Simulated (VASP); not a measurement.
# MgO2 (R-3m) in VASP: single point with r2SCAN

Aim: the single point of MgO2 with r2SCAN.

Everything below comes from runs of VASP 6.6.1. Logs are shortened: lines on timing, memory, paths and dates and some standing lists are left out, and cuts for length are marked.

## Step 1: The cell of the first run

The structure is trigonal, space group R-3m (No. 166). The conventional cell has a = 3.210 Å, b = 3.210 Å, c = 10.482 Å, α = 90.00°, β = 90.00°, γ = 120.00°. Mg (site symmetry -3m) has 6 O at 2.11 Å within 2.8 Å. Within 2.0 Å of O (site symmetry 3m) lie 1 O at 1.49 Å.

## Step 2: Single point, r2SCAN

The input, POSCAR:

```
MgO2
1.0
    1.6047610160      0.9265092046      3.4939788749
   -1.6047610160      0.9265092046      3.4939788749
    0.0000000000     -1.8530184092      3.4939788749
Mg O
1 2
Direct
    0.0000000000      0.0000000000      0.0000000000
    0.4287860000      0.4287860000      0.4287860000
    0.5712140000      0.5712140000      0.5712140000
```

The input, INCAR.step1:

```
PREC     = Accurate       # precision mode
ENCUT    = 920            # plane-wave cutoff, eV
ISMEAR   = 0              # smearing method
SIGMA    = 0.05           # smearing width, eV
LREAL    = False          # projectors in reciprocal space
LASPH    = True           # aspherical terms in the spheres
NELM     = 120            # most SCF steps
NBANDS   = 18             # bands
GGA      = PE             # functional
ALGO     = Normal         # electronic algorithm
EDIFF    = 1E-5           # SCF threshold, eV
LWAVE    = True           # write WAVECAR
LCHARG   = False          # write CHGCAR
GGA_COMPAT= False
```

The input, INCAR.step2:

```
PREC     = Accurate       # precision mode
ENCUT    = 920            # plane-wave cutoff, eV
EDIFF    = 1E-6           # SCF threshold, eV
ISMEAR   = 0              # smearing method
SIGMA    = 0.05           # smearing width, eV
LREAL    = False          # projectors in reciprocal space
LASPH    = True           # aspherical terms in the spheres
NELM     = 120            # most SCF steps
ALGO     = Normal         # electronic algorithm
ISIF     = 2              # what is computed and relaxed
LWAVE    = False          # write WAVECAR
LCHARG   = True           # write CHGCAR
METAGGA  = R2SCAN         # meta-GGA
LMIXTAU  = True         
LELF     = True           # ELF
LVHAR    = True         
NBANDS   = 18             # bands
ISTART   = 1            
GGA_COMPAT= False
```

The input, KPOINTS:

```
regular mesh
0
Gamma
  12 12 12
```

Potentials or basis: VASP PAW PBE potentials, release 64 (Mg_sv, O).

Started as:

```sh
$ cat potpaw_PBE.64/Mg_sv/POTCAR potpaw_PBE.64/O/POTCAR > POTCAR
$ cp INCAR.step1 INCAR
$ mpirun -np 1 vasp_std > vasp.out
$ cp INCAR.step2 INCAR
$ mpirun -np 1 vasp_std > vasp.out
```

OUTCAR:

```text
PREC = Accurate
   ENCUT = 920
   EDIFF = 1E-6
   ISMEAR = 0
   LREAL = False
   LASPH = True
   NELM = 120
   ISIF = 2
   METAGGA = R2SCAN
   ISTART = 1

 ion  position               nearest neighbor table
   1  0.000  0.000  0.000-   3 2.11   3 2.11   2 2.11   2 2.11   3 2.11   2 2.11
   2  0.429  0.429  0.429-   3 1.49   1 2.11   1 2.11   1 2.11
   3  0.571  0.571  0.571-   2 1.49   1 2.11   1 2.11   1 2.11

  LATTYP: Found a trigonal (rhomboedric) cell.
 ALAT       =     3.9549419216
 COS(alpha) =     0.6707160928

  Lattice vectors:

 A1 = (   1.6047610160,   0.9265092046,   3.4939788749)
 A2 = (  -1.6047610160,   0.9265092046,   3.4939788749)
 A3 = (   0.0000000000,  -1.8530184092,   3.4939788749)

Analysis of symmetry for initial positions (statically):
=====================================================================
 Subroutine PRICEL returns:
 Original cell was already a primitive cell.

 Routine SETGRP: Setting up the symmetry group for a
 trigonal (rhombohedral) supercell.

 Subroutine GETGRP returns: Found 12 space group operations
 (whereof 12 operations were pure point group operations)
 out of a pool of 12 trial point group operations.

The static configuration has the point symmetry D_3d.

Analysis of symmetry for dynamics (positions and initial velocities):
=====================================================================
 Subroutine PRICEL returns:
 Original cell was already a primitive cell.

 Routine SETGRP: Setting up the symmetry group for a
 trigonal (rhombohedral) supercell.

 Subroutine GETGRP returns: Found 12 space group operations
 (whereof 12 operations were pure point group operations)
 out of a pool of 12 trial point group operations.

The dynamic configuration has the point symmetry D_3d.

 Subroutine INISYM returns: Found 12 space group operations
 (whereof 12 operations are pure point group operations),
 and found     1 'primitive' translations

----------------------------------------------------------------------------------------

                                     Primitive cell

  volume of cell :      31.1696

  direct lattice vectors                    reciprocal lattice vectors
     1.604761016  0.926509205  3.493978875     0.311572873  0.179886682  0.095402218
    -1.604761016  0.926509205  3.493978875    -0.311572873  0.179886682  0.095402218
     0.000000000 -1.853018409  3.493978875     0.000000000 -0.359773364  0.095402218

  length of vectors
     3.954941922  3.954941922  3.954941922     0.372207545  0.372207545  0.372207545

  position of ions in fractional coordinates (direct lattice)
     0.000000000  0.000000000  0.000000000
     0.428786000  0.428786000  0.428786000
     0.571214000  0.571214000  0.571214000

  ion indices of the primitive-cell ions
   primitive index   ion index
                 1           1
                 2           2
                 3           3

----------------------------------------------------------------------------------------

 KPOINTS: regular mesh

Automatic generation of k-mesh.
 Grid dimensions read from file:
 generate k-points for:   12   12   12

 Generating k-lattice:

  Cartesian coordinates                     Fractional coordinates (reciprocal lattice)
     0.025964406  0.014990557  0.007950185     0.083333333 -0.000000000  0.000000000
    -0.025964406  0.014990557  0.007950185    -0.000000000  0.083333333  0.000000000
     0.000000000 -0.029981114  0.007950185     0.000000000  0.000000000  0.083333333

  Length of vectors
     0.031017295  0.031017295  0.031017295

  Shift w.r.t. Gamma in fractional coordinates (k-lattice)
     0.000000000  0.000000000  0.000000000

 Subroutine IBZKPT returns following result:
 ===========================================

 Found    189 irreducible k-points:

 Following reciprocal coordinates:
            Coordinates               Weight
  0.000000  0.000000  0.000000      1.000000
  0.083333 -0.000000 -0.000000      6.000000
  0.166667 -0.000000  0.000000      6.000000
  0.250000 -0.000000  0.000000      6.000000
  0.333333 -0.000000  0.000000      6.000000
  0.416667 -0.000000  0.000000      6.000000
[... 16 lines left out ...]
  0.500000  0.166667  0.000000     12.000000
 -0.416667  0.166667  0.000000     12.000000
 [... further k-points ...]
   k-points           NKPTS =    189   k-points in BZ     NKDIM =    189   number of bands    NBANDS=     18
   number of dos      NEDOS =    301   number of ions     NIONS =      3
   total plane-waves  NPLWV =  64000
   dimension x,y,z NGX =    40 NGY =   40 NGZ =   40
   dimension x,y,z NGXF=    80 NGYF=   80 NGZF=   80
   ions per type =               1   2
   NGX,Y,Z   is equivalent  to a cutoff of  16.81, 16.81, 16.81 a.u.
   NGXF,Y,Z  is equivalent  to a cutoff of  33.63, 33.63, 33.63 a.u.
 SYSTEM =  unknown system
   PREC   = accura    normal or accurate (medium, high low for compatibility)
   ISTART =      1    job   : 0-new  1-cont  2-samecut
   ICHARG =      0    charge: 1-file 2-atom 10-const
   ISPIN  =      1    spin polarized calculation?
   LNONCOLLINEAR =      F non collinear calculations
   LSORBIT =      F    spin-orbit coupling
   LASPH  =      T    aspherical Exc in radial PAW
   ENCUT  =  920.0 eV  67.62 Ry    8.22 a.u.   9.78  9.78  9.78*2*pi/ulx,y,z
   NELM   =    120;   NELMIN=  2; NELMDL=  0     # of ELM steps
   EDIFF  = 0.1E-05   stopping-criterion for ELM
   LREAL  =      F    real-space projection
   EDIFFG = 0.1E-04   stopping-criterion for IOM
   NSW    =      0    number of steps for IOM
   IBRION =     -1    ionic relax: 0-MD 1-quasi-New 2-CG
   NFREE  =      0    steps in history (QN), initial steepest desc. (CG)
   ISIF   =      2    stress and relaxation
   ISYM   =      2    0-nonsym 1-usesym 2-fastsym
   POTIM  = 0.5000    time-step for ionic-motion
   TEBEG  =    0.0;   TEEND  =   0.0 temperature during run
   PSTRESS=    0.0 pullay stress
   NELECT =      22.0000    total number of electrons
   NUPDOWN=      -1.0000    fix difference up-down
   EMIN   =  10.00;   EMAX   =-10.00  energy-range for DOS
   EFERMI =   0.00;   METHOD = LEGACY
   ISMEAR =     0;   SIGMA  =   0.05  broadening in eV -4-tet -1-fermi 0-gaus
   EFERMI_NEDOS =   21; number of points for ismear=-14 and -15
   IALGO  =     38    algorithm
   IMIX   =      4    mixing-type and parameters
     AMIX     =   0.40;   BMIX     =  1.00
     AMIX_MAG =   1.60;   BMIX_MAG =  1.00
  volume/ion in A,a.u.               =      10.39        70.11
  Fermi-wavevector in a.u.,A,eV,Ry     =   1.457601  2.754466 28.906928  2.124599
  Thomas-Fermi vector in A             =   2.574383
   LORBIT       =      0    0 simple, 1 ext, 2 COOP (PROOUT), +10 PAW based schemes
   METAGGA = R2SCAN    functional components
   LHFCALC =     F    Hartree Fock is set to
   AEXX    =    0.0000 exact exchange contribution
   IVDW    =     0    specifies the selected vdW correction
   LEPSILON=     F    determine dielectric tensor
   LRPA    =     F    only Hartree local field effects (RPA)
 non-spin polarized calculation
 Gauss-broadening in eV      SIGMA  =   0.05
  energy-cutoff  :      920.00
  volume of cell :       31.17
 maximum number of plane-waves:      2000
   NGX = 19   NGY = 19   NGZ = 19

 number of electron      21.9999995 magnetization

 Free energy of the ion-electron system (eV)
  ---------------------------------------------------
  ext. energy  EPLUGINS =         0.00000000
  ---------------------------------------------------
  free energy    TOTEN  =       -21.56044122 eV

  energy without entropy =      -21.56044122  energy(sigma->0) =      -21.56044122

 E-fermi :   2.4915     XC(G=0): -11.0164

 val. band max:        2.0671928612   @ k =   0.5000   0.5000   0.5000
 cond. band min:       4.9974205499   @ k =   0.5000   0.5000   0.5000
 fundamental gap:      2.9302276887
 Fermi energy:         2.4914632548

 k-point     1 :       0.0000    0.0000    0.0000
  band No.  band energies     occupation
      1     -74.1157      2.00000
      2     -39.2482      2.00000
      3     -39.2163      2.00000
      4     -39.2163      2.00000
      5     -20.1928      2.00000
      6     -13.3552      2.00000
[... 10 lines left out ...]
     17      17.9016      0.00000
     18      19.9250      0.00000

 k-point     2 :       0.0833   -0.0000   -0.0000
  band No.  band energies     occupation
      1     -74.1156      2.00000
      2     -39.2479      2.00000
      3     -39.2185      2.00000
      4     -39.2168      2.00000
      5     -20.1610      2.00000
      6     -13.3749      2.00000
[... 10 lines left out ...]
     17      18.0999      0.00000
     18      19.5911      0.00000

 k-point     3 :       0.1667   -0.0000    0.0000
  band No.  band energies     occupation
      1     -74.1152      2.00000
      2     -39.2470      2.00000
      3     -39.2246      2.00000
      4     -39.2180      2.00000
      5     -20.0728      2.00000
      6     -13.4290      2.00000
[... 10 lines left out ...]
     17      18.6787      0.00000
     18      18.8540      0.00000

 k-point     4 :       0.2500   -0.0000    0.0000
  band No.  band energies     occupation
      1     -74.1147      2.00000
      2     -39.2459      2.00000
      3     -39.2327      2.00000
      4     -39.2197      2.00000
      5     -19.9489      2.00000
      6     -13.5034      2.00000
[... 375 lines left out ...]
      4     -39.2251      2.00000
      5     -19.7323      2.00000
      6     -13.7592      2.00000
[... 10 lines left out ...]
     17      18.6344      0.00000
     18      20.2851      0.00000

 k-point    23 :       0.5000    0.1667    0.0000
  band No.  band energies     occupation
      1     -74.1137      2.00000
      2     -39.2459      2.00000
      3     -39.2427      2.00000
      4     -39.2274      2.00000
      5     -19.6641      2.00000
      6     -13.7527      2.00000
[... 10 lines left out ...]
     17      18.1159      0.00000
     18      20.4771      0.00000

 k-point    24 :      -0.4167    0.1667    0.0000
  band No.  band energies     occupation
      1     -74.1136      2.00000
      2     -39.2469      2.00000
      3     -39.2426      2.00000
      4     -39.2283      2.00000
      5     -19.6533      2.00000
      6     -13.7016      2.00000
[... 10 lines left out ...]
     17      17.8511      0.00000
     18      20.4862      0.00000

 [... further k-points ...]

------------------------ aborting loop because EDIFF is reached ----------------------------------------

  FORCE on cell =-STRESS in cart. coord.  units (eV):
  Direction    XX          YY          ZZ          XY          YZ          ZX
  --------------------------------------------------------------------------------------
  -------------------------------------------------------------------------------------
  Total       -0.8992614     -0.8992614     -0.9151431      0.0000000      0.0000000      0.0000000
  in kB      -46.2237194    -46.2237194    -47.0400718      0.0000000      0.0000000      0.0000000
  external PRESSURE =     -46.4958369 kB  Pullay stress =       0.0000000 kB

 VOLUME and BASIS-vectors are now :
 -----------------------------------------------------------------------------
  energy-cutoff  :      920.00
  volume of cell :       31.17
      direct lattice vectors                 reciprocal lattice vectors
     1.604761016  0.926509205  3.493978875     0.311572873  0.179886682  0.095402218
    -1.604761016  0.926509205  3.493978875    -0.311572873  0.179886682  0.095402218
     0.000000000 -1.853018409  3.493978875     0.000000000 -0.359773364  0.095402218

 POSITION                                       TOTAL-FORCE (eV/Angst)
 -----------------------------------------------------------------------------------
      0.00000      0.00000      0.00000         0.000000     -0.000000      0.000000
      0.00000      0.00000      4.49451         0.000000     -0.000000      0.032157
      0.00000      0.00000      5.98743         0.000000      0.000000     -0.032157
 -----------------------------------------------------------------------------------
    total drift:                                0.000000     -0.000000      0.000000

  FREE ENERGIE OF THE ION-ELECTRON SYSTEM (eV)
  ---------------------------------------------------
  free  energy   TOTEN  =       -21.5604412234 eV

  energy  without entropy=      -21.5604412234  energy(sigma->0) =      -21.56044122
```

It took 17 min on 1 thread of Intel Xeon Platinum 8488C (Sapphire Rapids), shared host; peak memory 0.4 GiB.

What came out:

* Free energy: -21.5604 eV
* Pressure: -4.6 GPa
* Largest force: 0.032 eV/Å
* Band gap on the k mesh: 2.93 eV

Forces on the atoms (eV/Å):
```
Mg   0.000  0.000  0.000
O    0.000  0.000  0.032
O    0.000  0.000 -0.032
```

Levels at points of the mesh, in eV from the valence-band top:
```csv
k point,band 8,band 9,band 10,band 11,band 12,band 13,band 14,band 15
"(0.00, 0.00, 0.00)",-3.42,-3.42,-0.82,-0.82,5.32,5.58,13.18,15.24
"(0.50, 0.00, 0.00)",-6.09,-3.75,-1.26,-1.11,4.87,9.45,11.23,13.65
"(0.50, 0.50, 0.00)",-5.43,-4.43,-2.11,-0.14,4.19,8.67,11.91,13.56
"(0.50, 0.50, 0.50)",-3.95,-3.95,0.00,0.00,2.93,5.72,10.49,15.26
```

Caveat: the cell stands under tension; the PAW data sets were made with another functional, which shifts forces and pressure a little.
